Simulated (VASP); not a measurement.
# BC (Pm-3m) in VASP: notebook

The runs below take BC through relaxation of cell and atoms, single point, with PBE.

Program: VASP 6.6.1. These are calculated values, not measurements. Logs are shortened: lines on timing, memory, paths and dates and some standing lists are left out, and cuts for length are marked.

**1. The cell of the first run**

It takes space group Pm-3m (No. 221, cubic). The conventional cell has a = 2.434 Å, b = 2.434 Å, c = 2.434 Å, α = 90.00°, β = 90.00°, γ = 90.00°. Within 2.8 Å of B (site symmetry m-3m) lie 8 C at 2.11 Å and 6 B at 2.43 Å. Within 2.8 Å of C (site symmetry m-3m) lie 8 B at 2.11 Å and 6 C at 2.43 Å.

**2. Relaxation of cell and atoms, PBE**

The input, INCAR:

```
SYSTEM = BC
PREC = Accurate
ENCUT = 600
EDIFF = 1E-6
ISMEAR = 0
SIGMA = 0.1
LREAL = .FALSE.
LASPH = .TRUE.
NELM = 100
ALGO = Normal
ISIF = 3
LWAVE = .FALSE.
LCHARG = .FALSE.
GGA = PE
IBRION = 2
NSW = 90
EDIFFG = -0.04
```

The input, KPOINTS:

```
regular mesh
0
G
  8 8 8
  0 0 0
```

The input, POSCAR:

```
BC
1.0
    2.4340657736      0.0000000000      0.0000000000
    0.0000000000      2.4340657736      0.0000000000
    0.0000000000      0.0000000000      2.4340657736
B C
1 1
Direct
    0.0000000000      0.0000000000      0.0000000000
    0.5000000000      0.5000000000      0.5000000000
```

Potentials or basis: VASP PAW PBE potentials, release 64 (B, C).

Run with:

```
cat potpaw_PBE.64/B/POTCAR potpaw_PBE.64/C/POTCAR > POTCAR
mpirun -np 1 vasp_std > vasp.out
```

OUTCAR:

```text
SYSTEM = BC
   PREC = Accurate
   ENCUT = 600
   EDIFF = 1E-6
   ISMEAR = 0
   LREAL = .FALSE.
   LASPH = .TRUE.
   NELM = 100
   ISIF = 3
   GGA = PE
   IBRION = 2
   NSW = 90
   EDIFFG = -0.04

 ion  position               nearest neighbor table
   1  0.000  0.000  0.000-   2 2.11   2 2.11   2 2.11   2 2.11   2 2.11   2 2.11   2 2.11   2 2.11

   2  0.500  0.500  0.500-   1 2.11   1 2.11   1 2.11   1 2.11   1 2.11   1 2.11   1 2.11   1 2.11

  LATTYP: Found a simple cubic cell.
 ALAT       =     2.4340657736

  Lattice vectors:

 A1 = (   2.4340657736,   0.0000000000,   0.0000000000)
 A2 = (   0.0000000000,   2.4340657736,   0.0000000000)
 A3 = (   0.0000000000,   0.0000000000,   2.4340657736)

Analysis of symmetry for initial positions (statically):
=====================================================================
 Subroutine PRICEL returns:
 Original cell was already a primitive cell.

 Routine SETGRP: Setting up the symmetry group for a
 simple cubic supercell.

 Subroutine GETGRP returns: Found 48 space group operations
 (whereof 48 operations were pure point group operations)
 out of a pool of 48 trial point group operations.

The static configuration has the point symmetry O_h .

Analysis of symmetry for dynamics (positions and initial velocities):
=====================================================================
 Subroutine PRICEL returns:
 Original cell was already a primitive cell.

 Routine SETGRP: Setting up the symmetry group for a
 simple cubic supercell.

 Subroutine GETGRP returns: Found 48 space group operations
 (whereof 48 operations were pure point group operations)
 out of a pool of 48 trial point group operations.

The dynamic configuration has the point symmetry O_h .

 Subroutine INISYM returns: Found 48 space group operations
 (whereof 48 operations are pure point group operations),
 and found     1 'primitive' translations

----------------------------------------------------------------------------------------

                                     Primitive cell

  volume of cell :      14.4211

  direct lattice vectors                    reciprocal lattice vectors
     2.434065774  0.000000000  0.000000000     0.410835242  0.000000000  0.000000000
     0.000000000  2.434065774  0.000000000     0.000000000  0.410835242  0.000000000
     0.000000000  0.000000000  2.434065774     0.000000000  0.000000000  0.410835242

  length of vectors
     2.434065774  2.434065774  2.434065774     0.410835242  0.410835242  0.410835242

  position of ions in fractional coordinates (direct lattice)
     0.000000000  0.000000000  0.000000000
     0.500000000  0.500000000  0.500000000

  ion indices of the primitive-cell ions
   primitive index   ion index
                 1           1
                 2           2

----------------------------------------------------------------------------------------

 KPOINTS: regular mesh

Automatic generation of k-mesh.
 Grid dimensions read from file:
 generate k-points for:    8    8    8

 Generating k-lattice:

  Cartesian coordinates                     Fractional coordinates (reciprocal lattice)
     0.051354405  0.000000000  0.000000000     0.125000000  0.000000000  0.000000000
     0.000000000  0.051354405  0.000000000     0.000000000  0.125000000  0.000000000
     0.000000000  0.000000000  0.051354405     0.000000000  0.000000000  0.125000000

  Length of vectors
     0.051354405  0.051354405  0.051354405

  Shift w.r.t. Gamma in fractional coordinates (k-lattice)
     0.000000000  0.000000000  0.000000000

 Subroutine IBZKPT returns following result:
 ===========================================

 Found     35 irreducible k-points:

 Following reciprocal coordinates:
            Coordinates               Weight
  0.000000  0.000000  0.000000      1.000000
  0.125000  0.000000  0.000000      6.000000
  0.250000  0.000000  0.000000      6.000000
  0.375000  0.000000  0.000000      6.000000
  0.500000  0.000000  0.000000      3.000000
  0.125000  0.125000  0.000000     12.000000
[... 16 lines left out ...]
  0.375000  0.375000  0.125000     24.000000
  0.500000  0.375000  0.125000     24.000000
 [... further k-points ...]
   k-points           NKPTS =     35   k-points in BZ     NKDIM =     35   number of bands    NBANDS=      7
   number of dos      NEDOS =    301   number of ions     NIONS =      2
   total plane-waves  NPLWV =   8000
   dimension x,y,z NGX =    20 NGY =   20 NGZ =   20
   dimension x,y,z NGXF=    40 NGYF=   40 NGZF=   40
   ions per type =               1   1
   NGX,Y,Z   is equivalent  to a cutoff of  13.66, 13.66, 13.66 a.u.
   NGXF,Y,Z  is equivalent  to a cutoff of  27.32, 27.32, 27.32 a.u.
 SYSTEM =  BC
   PREC   = accura    normal or accurate (medium, high low for compatibility)
   ISTART =      0    job   : 0-new  1-cont  2-samecut
   ICHARG =      2    charge: 1-file 2-atom 10-const
   ISPIN  =      1    spin polarized calculation?
   LNONCOLLINEAR =      F non collinear calculations
   LSORBIT =      F    spin-orbit coupling
   LASPH  =      T    aspherical Exc in radial PAW
   ENCUT  =  600.0 eV  44.10 Ry    6.64 a.u.   4.86  4.86  4.86*2*pi/ulx,y,z
   NELM   =    100;   NELMIN=  2; NELMDL= -5     # of ELM steps
   EDIFF  = 0.1E-05   stopping-criterion for ELM
   LREAL  =      F    real-space projection
   EDIFFG = -.4E-01   stopping-criterion for IOM
   NSW    =     90    number of steps for IOM
   IBRION =      2    ionic relax: 0-MD 1-quasi-New 2-CG
   NFREE  =      1    steps in history (QN), initial steepest desc. (CG)
   ISIF   =      3    stress and relaxation
   ISYM   =      2    0-nonsym 1-usesym 2-fastsym
   POTIM  = 0.5000    time-step for ionic-motion
   TEBEG  =    0.0;   TEEND  =   0.0 temperature during run
   PSTRESS=    0.0 pullay stress
   NELECT =       7.0000    total number of electrons
   NUPDOWN=      -1.0000    fix difference up-down
   EMIN   =  10.00;   EMAX   =-10.00  energy-range for DOS
   EFERMI =   0.00;   METHOD = LEGACY
   ISMEAR =     0;   SIGMA  =   0.10  broadening in eV -4-tet -1-fermi 0-gaus
   EFERMI_NEDOS =   21; number of points for ismear=-14 and -15
   IALGO  =     38    algorithm
   IMIX   =      4    mixing-type and parameters
     AMIX     =   0.40;   BMIX     =  1.00
     AMIX_MAG =   1.60;   BMIX_MAG =  1.00
  volume/ion in A,a.u.               =       7.21        48.66
  Fermi-wavevector in a.u.,A,eV,Ry     =   1.286595  2.431312 22.522088  1.655327
  Thomas-Fermi vector in A             =   2.418660
   LORBIT       =      0    0 simple, 1 ext, 2 COOP (PROOUT), +10 PAW based schemes
   GGA     = PE    functional components
   LHFCALC =     F    Hartree Fock is set to
   AEXX    =    0.0000 exact exchange contribution
   IVDW    =     0    specifies the selected vdW correction
   LEPSILON=     F    determine dielectric tensor
   LRPA    =     F    only Hartree local field effects (RPA)
 conjugate gradient relaxation of ions
 non-spin polarized calculation
 Gauss-broadening in eV      SIGMA  =   0.10
  energy-cutoff  :      600.00
  volume of cell :       14.42
 maximum number of plane-waves:       500
 NGX is ok and might be reduce to    20

--------------------------------------- Ionic step        1  -------------------------------------------

 number of electron       7.0000000 magnetization

 Free energy of the ion-electron system (eV)
  ---------------------------------------------------
  ext. energy  EPLUGINS =         0.00000000
  ---------------------------------------------------
  free energy    TOTEN  =       -10.02232469 eV

  energy without entropy =      -10.01505240  energy(sigma->0) =      -10.01868855

------------------------ aborting loop because EDIFF is reached ----------------------------------------

  FORCE on cell =-STRESS in cart. coord.  units (eV):
  Direction    XX          YY          ZZ          XY          YZ          ZX
  --------------------------------------------------------------------------------------
  -------------------------------------------------------------------------------------
  Total       -1.8633721     -1.8633721     -1.8633721      0.0000000      0.0000000      0.0000000
  in kB     -207.0204429   -207.0204429   -207.0204429      0.0000000      0.0000000      0.0000000
  external PRESSURE =    -207.0204429 kB  Pullay stress =       0.0000000 kB
[... 57 lines left out ...]
  energy  without entropy=      -10.1295486637  energy(sigma->0) =      -10.13162730

--------------------------------------- Ionic step        3  -------------------------------------------

 number of electron       7.0000000 magnetization

 Free energy of the ion-electron system (eV)
  ---------------------------------------------------
  ext. energy  EPLUGINS =         0.00000000
  ---------------------------------------------------
  free energy    TOTEN  =       -10.13757039 eV

  energy without entropy =      -10.13365998  energy(sigma->0) =      -10.13561518

 E-fermi :   9.3028     XC(G=0): -12.9832

 val. band max:        9.2726339166   @ k =   0.5000   0.3750   0.2500
 cond. band min:       9.4251836006   @ k =   0.3750   0.1250   0.1250
 fundamental gap:      0.1525496840
 Fermi energy:         9.3028345775

 k-point     1 :       0.0000    0.0000    0.0000
  band No.  band energies     occupation
      1     -10.0079      2.00000
      2       8.5037      2.00000
      3       8.5037      2.00000
      4       8.5037      2.00000
      5      14.9297      0.00000
      6      20.3634      0.00000
      7      20.3634      0.00000
[... 221 lines left out ...]
 k-point    24 :       0.5000    0.3750    0.1250
  band No.  band energies     occupation
      1      -1.8129      2.00000
      2      -0.2795      2.00000
      3       3.6024      2.00000
      4       7.0557      2.00000
      5      12.1577      0.00000
      6      15.8108      0.00000
      7      17.9804      0.00000

 [... further k-points ...]

------------------------ aborting loop because EDIFF is reached ----------------------------------------

  FORCE on cell =-STRESS in cart. coord.  units (eV):
  Direction    XX          YY          ZZ          XY          YZ          ZX
  --------------------------------------------------------------------------------------
  -------------------------------------------------------------------------------------
  Total        0.0080363      0.0080363      0.0080363     -0.0000000      0.0000000     -0.0000000
  in kB        1.0046375      1.0046375      1.0046375     -0.0000000      0.0000000     -0.0000000
  external PRESSURE =       1.0046375 kB  Pullay stress =       0.0000000 kB
[... 17 lines left out ...]
  FREE ENERGIE OF THE ION-ELECTRON SYSTEM (eV)
  ---------------------------------------------------
  free  energy   TOTEN  =       -10.1375703906 eV

  energy  without entropy=      -10.1336599754  energy(sigma->0) =      -10.13561518

 reached required accuracy - stopping structural energy minimisation
```

Run time: 4.9 s. Hardware: 1 thread of Intel Xeon 8481C, shared host; peak memory 0.12 GiB.

What came out:

* Free energy: -10.1376 eV
* Relaxed volume: 6.41 Å³/atom
* Relaxed cell: a = 2.340 Å, b = 2.340 Å, c = 2.340 Å, α = 90.00°, β = 90.00°, γ = 90.00°
* Space group after relaxing (to 0.1 Å): Pm-3m (No. 221)
* Energy gained by relaxing: 57.6 meV/atom
* Ionic steps: 3
* Pressure after relaxing: 0.1 GPa

The path:
```csv
step,energy change (eV),largest force (eV/Å),pressure (GPa),volume (Å³)
1,0.0000,0.0000,-20.70,14.42
2,-0.1114,0.0000,4.85,12.56
3,-0.1152,0.0000,0.10,12.82
```

Final structure:
```
B C
1.0
     2.34020    0.00000    0.00000
     0.00000    2.34020    0.00000
     0.00000    0.00000    2.34020
B C
1 1
Direct
  0.00000 0.00000 0.00000
  0.50000 0.50000 0.50000
```

Caveat: the highest band is partly filled, so the run has too few bands.

**3. Single point, PBE**

This run uses another cell than the first one, of 6.42 Å³/atom.

The input, INCAR:

```
SYSTEM = BC
PREC     = Accurate       ! precision mode
ENCUT    = 520            ! plane-wave cutoff, eV
EDIFF    = 1E-6           ! SCF threshold, eV
ISMEAR   = 0              ! smearing method
SIGMA    = 0.1            ! smearing width, eV
LREAL    = .FALSE.        ! projectors in reciprocal space
LASPH    = .TRUE.         ! aspherical terms in the spheres
NELM     = 80             ! most SCF steps
ALGO     = Normal         ! electronic algorithm
ISIF     = 2              ! what is computed and relaxed
LWAVE    = .FALSE.        ! write WAVECAR
LCHARG   = .FALSE.        ! write CHGCAR
GGA      = PE             ! functional
NBANDS   = 10             ! bands
```

KPOINTS is that of step 2.

The input, POSCAR:

```
BC
1.0
    2.3419503081      0.0000000000      0.0000000000
    0.0000000000      2.3419503081      0.0000000000
    0.0000000000      0.0000000000      2.3419503081
B C
1 1
Direct
    0.0000000000      0.0000000000      0.0000000000
    0.5000000000      0.5000000000      0.5000000000
```

Potentials or basis: VASP PAW PBE potentials, release 64 (B, C).

Run with:

```
cat potpaw_PBE.64/B/POTCAR potpaw_PBE.64/C/POTCAR > POTCAR
mpirun -np 1 vasp_std > vasp.out
```

It took 3 s on 1 thread of Intel Xeon 8481C, shared host; peak memory 0.11 GiB.

The run converged. Its results:

* Free energy: -10.1339 eV
* Pressure: -0.2 GPa
* Band gap on the k mesh: zero (an odd number of electrons rules out a gap without spin polarisation)

Levels at points of the mesh, in eV from the Fermi level:
```csv
k point,band 1,band 2,band 3,band 4,band 5,band 6,band 7,band 8,band 9
"(0.00, 0.00, 0.00)",-19.28,-0.80,-0.80,-0.80,5.59,11.06,11.06,12.44,12.44
"(0.50, 0.00, 0.00)",-14.62,-12.52,2.96,2.96,6.52,6.52,7.39,9.16,17.80
"(0.50, 0.50, 0.00)",-9.05,-9.02,-9.02,-4.01,4.45,8.70,10.13,10.13,21.64
"(0.50, 0.50, 0.50)",-4.94,-3.72,-3.72,-3.72,-1.76,-1.76,-1.76,2.65,30.85
```

Caveat: an odd number of electrons without spin polarisation forces a metal; a magnetic or distorted state may lie lower.

The gap in the log of VASP goes by the Fermi energy; the results here count the filled bands.